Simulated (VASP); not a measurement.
A run of VASP 6.6.1 is set up as follows.

The input POSCAR:

```
GaF
1.0
    3.1659200000      0.0000000000      0.0000000000
    0.0000000000      3.1659200000      0.0000000000
    0.0000000000      0.0000000000      3.1659200000
Ga F
1 1
Direct
    0.0000000000      0.0000000000      0.0000000000
    0.5000000000      0.5000000000      0.5000000000
```

INCAR.step1

```
SYSTEM = GaF
  PREC = Accurate
  ENCUT = 520
  EDIFF = 1E-5
  ISMEAR = -1
  SIGMA = 0.05
  LREAL = .FALSE.
  LASPH = .TRUE.
  NELM = 60
  ALGO = Normal
  ISIF = 2
  LWAVE = .TRUE.
  LCHARG = .FALSE.
  GGA = PE
  NBANDS = 17
```

File INCAR.step2:

```
SYSTEM = GaF
  PREC = Accurate
  ENCUT = 520
  EDIFF = 1E-6
  ISMEAR = -1
  SIGMA = 0.05
  LREAL = .FALSE.
  LASPH = .TRUE.
  NELM = 60
  ALGO = Normal
  ISIF = 2
  LWAVE = .FALSE.
  LCHARG = .FALSE.
  METAGGA = R2SCAN
  LHFCALC = .TRUE.
  AEXX = 0.25
  LMIXTAU = .TRUE.
  PRECFOCK = Normal
  ISTART = 1
  NBANDS = 17
```

File KPOINTS:

```
regular mesh
0
G
  4 4 4
  0 0 0
```

Potentials or basis: VASP PAW PBE potentials, release 64 (Ga_d, F).

Launch:

```bash
$ cat potpaw_PBE.64/Ga_d/POTCAR potpaw_PBE.64/F/POTCAR > POTCAR
$ cp INCAR.step1 INCAR
$ mpirun -np 1 vasp_std > vasp.out
$ cp INCAR.step2 INCAR
$ mpirun -np 1 vasp_std > vasp.out
```

Problem. Predict the pressure.

Solution. -1.2 GPa.

Problem. What does it give for the band gap on the k mesh?

Solution. 1.68 eV (least direct gap 3.12 eV).

Caveat: the k points lie up to 0.50 Å⁻¹ apart; the PAW data sets were made with another functional, which shifts forces and pressure a little. A k mesh can miss the band edges.

The r2SCAN0 single point behind this (2 atoms in its input) needed 3.5 min of wall time on one MPI rank of Intel Xeon Platinum 8488C (Sapphire Rapids). The host was shared with other jobs, which can slow a run.
